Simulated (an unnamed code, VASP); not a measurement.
## One calculation of Sb, two programs

POSCAR

```
Sb
1.0
    3.5783976496      0.0000000000      0.0000000000
   -1.7891988248      3.0989832694      0.0000000000
    0.0000000000      0.0000000000     11.5410386985
Sb
4
Direct
    0.0000000000      0.0000000000      0.0000000000
    0.0000000000      0.0000000000      0.5000000000
    0.3333333333      0.6666666667      0.7500000000
    0.6666666667      0.3333333333      0.2500000000
```

The input INCAR.step1:

```
SYSTEM = Sb
ALGO     = Normal         ! electronic algorithm
EDIFF    = 1E-4           ! SCF threshold, eV
ENCUT    = 520            ! plane-wave cutoff, eV
GGA      = PE             ! functional
ISMEAR   = 0              ! smearing method
LASPH    = .TRUE.         ! aspherical terms in the spheres
LCHARG   = .FALSE.        ! write CHGCAR
LREAL    = .FALSE.        ! projectors in reciprocal space
LWAVE    = .TRUE.         ! write WAVECAR
NBANDS   = 18             ! bands
NELM     = 100            ! most SCF steps
PREC     = Accurate       ! precision mode
SIGMA    = 0.1            ! smearing width, eV
```

INCAR.step2

```
SYSTEM = Sb
ALGO     = Normal         ! electronic algorithm
EDIFF    = 1E-6           ! SCF threshold, eV
ENCUT    = 520            ! plane-wave cutoff, eV
ISIF     = 2              ! what is computed and relaxed
ISMEAR   = 0              ! smearing method
ISTART   = 1            
LASPH    = .TRUE.         ! aspherical terms in the spheres
LCHARG   = .TRUE.         ! write CHGCAR
LELF     = .TRUE.         ! ELF
LMIXTAU  = .TRUE.       
LREAL    = .FALSE.        ! projectors in reciprocal space
LVHAR    = .TRUE.       
LWAVE    = .FALSE.        ! write WAVECAR
METAGGA  = R2SCAN         ! meta-GGA
NBANDS   = 18             ! bands
NELM     = 100            ! most SCF steps
PREC     = Accurate       ! precision mode
SIGMA    = 0.1            ! smearing width, eV
```

The input KPOINTS:

```
k-points
0
G
  6 6 2
  0 0 0
```

Input for the unnamed code:

```yaml
crystal:
  lattice:
    - [3.5783976496, 0.0, 0.0]
    - [-1.7891988248, 3.0989832694, 0.0]
    - [0.0, 0.0, 11.5410386985]
  atoms:
    - { symbol: Sb, position: [0.0, 0.0, 0.0] }
    - { symbol: Sb, position: [0.0, 0.0, 0.5] }
    - { symbol: Sb, position: [0.3333333333, 0.6666666667, 0.75] }
    - { symbol: Sb, position: [0.6666666667, 0.3333333333, 0.25] }
basis:
  ecutwfc: 500
kpoints:
  mp_grid: { grid: [6, 6, 2] }
hamiltonian:
  xc: r2scan
scf:
  occupations: { method: gaussian, width: 0.1 }
  lower_state_search: "off"
output:
  forces: true
  stress: true
  eigenvalues: true
```

Alike in both runs: task single point; functional r2SCAN; k mesh 6 × 6 × 2; occupations gaussian, width 0.1 eV; no spin polarisation.

|  | VASP | unnamed code |
| --- | --- | --- |
| version | VASP 6.6.1 | unnamed code |
| potentials or method | VASP PAW PBE potentials, release 64 (Sb) | scalar-relativistic, plane waves, PAW |
| plane-wave cutoff (eV) | 520 | 500 |
| valence electrons in the cell | 20 | 60 |

|  | VASP | unnamed code | unnamed code less VASP |
| --- | --- | --- | --- |
| gap on the k mesh at the Fermi level (eV) | none | none | - |
| pressure (GPa) | -7.2 | -7.1 | +0.09 |
| traceless stress, the component that is largest in VASP (GPa) | 2.22 | 2.22 | +0.008 |

VASP's potentials were made for PBE, not for r2SCAN. A gap of «none» marks a metal or a gap that the smearing closes. The functional is the same, so the differences come from potentials, cutoffs and numerics. VASP's potentials hold 20 valence electrons a cell and the unnamed code's 60, so a difference there can come from the potentials and not from the codes.

Spin-orbit coupling is off throughout.
